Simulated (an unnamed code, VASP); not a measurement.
## MoSeO: VASP beside the unnamed code

File POSCAR:

```
MoSeO
1.0
    2.9354095190      0.0000000000      0.0000000000
   -1.4677047595      2.5421392140      0.0000000000
    0.0000000000      0.0000000000     30.1549739584
Mo O Se
1 1 1
Direct
    0.3333333333      0.6666666667      0.3056674364
    0.6666666667      0.3333333333      0.3436741851
    0.6666666667      0.3333333333      0.2460330531
```

File INCAR.step1:

```
ALGO = Normal ; DIPOL = 0.5 0.5 0.298
EDIFF = 1E-5 ; ENCUT = 520
GGA = PE ; IDIPOL = 3
ISIF = 2 ; ISMEAR = 0
LASPH = T ; LCHARG = F
LDIPOL = T ; LREAL = F
LWAVE = T ; NBANDS = 20
NELM = 80 ; PREC = Accurate
SIGMA = 0.01
```

File INCAR.step2:

```
ALGO = Normal ; DIPOL = 0.5 0.5 0.298
EDIFF = 1E-6 ; ENCUT = 520
GGA = PE ; HFSCREEN = 0.2079
IDIPOL = 3 ; ISIF = 2
ISMEAR = 0 ; ISTART = 1
LASPH = T ; LCHARG = F
LDIPOL = T ; LHFCALC = T
LREAL = F ; LWAVE = F
NBANDS = 20 ; NELM = 80
PREC = Accurate ; PRECFOCK = Normal
SIGMA = 0.01
```

Contents of KPOINTS:

```
k-points
0
Gamma
  6 6 1
```

Input for the unnamed code:

```yaml
crystal:
  lattice:
    - [2.935409519, 0.0, 0.0]
    - [-1.4677047595, 2.542139214, 0.0]
    - [0.0, 0.0, 30.1549739584]
  atoms:
    - { symbol: Mo, position: [0.3333333333, 0.6666666667, 0.3056674364] }
    - { symbol: O, position: [0.6666666667, 0.3333333333, 0.3436741851] }
    - { symbol: Se, position: [0.6666666667, 0.3333333333, 0.2460330531] }
  periodic: [true, true, false]
kpoints:
  mp_grid: { grid: [6, 6, 1] }
  band_path:
    path:
      - [0.0, 0.0, 0.0]
      - [0.5, 0.0, 0.0]
      - [0.3333333333, 0.3333333333, 0.0]
      - [0.182292, 0.182292, 0.0]
    npoints: 1
hamiltonian:
  xc: hse06
scf:
  occupations: { method: fixed }
  n_extra_bands: 4
output:
  forces: true
  stress: true
  eigenvalues: true
```

Change from the starting cell: hydrostatic strain -4.0%.

Alike in both runs: task single point; functional HSE06; k mesh 6 × 6 × 1; no spin polarisation.

|  | VASP | unnamed code |
| --- | --- | --- |
| version | VASP 6.6.1 | unnamed code |
| potentials or method | VASP PAW PBE potentials, release 64 (Mo_sv, O, Se) | plane waves, PAW |
| plane-wave cutoff (eV) | 520 | 420 |
| occupations | gaussian, width 0.01 eV | fixed |
| valence electrons in the cell | 26 | 36 |

|  | VASP | unnamed code | unnamed code less VASP |
| --- | --- | --- | --- |
| gap on the k mesh at the Fermi level (eV) | 1.96 | 1.96 | -0.003 |
| rms of the force components (eV/Å) | 0.172 | 0.195 | +0.0229 |

Atom by atom the forces differ by 0.034 eV/Å (rms over components). VASP's potentials hold 26 valence electrons a cell and the unnamed code's 36, so a difference there can come from the potentials and not from the codes. The unnamed code's warnings: stress exchange threshold loose, stress scf threshold loose.

Time and hardware:

- unnamed code: 41 s of wall time on 4 threads of an AMD EPYC 9R45 (Zen 5), started by `dft run input.yaml --threads 4 --pin off --max-ram 5529MiB --backend cpu --events-out ev --progress --plain --runs-dir out`.

Each run was timed once on a host shared with other jobs, which can slow it. A time includes anything else that the run computed. The unnamed code was a development build.
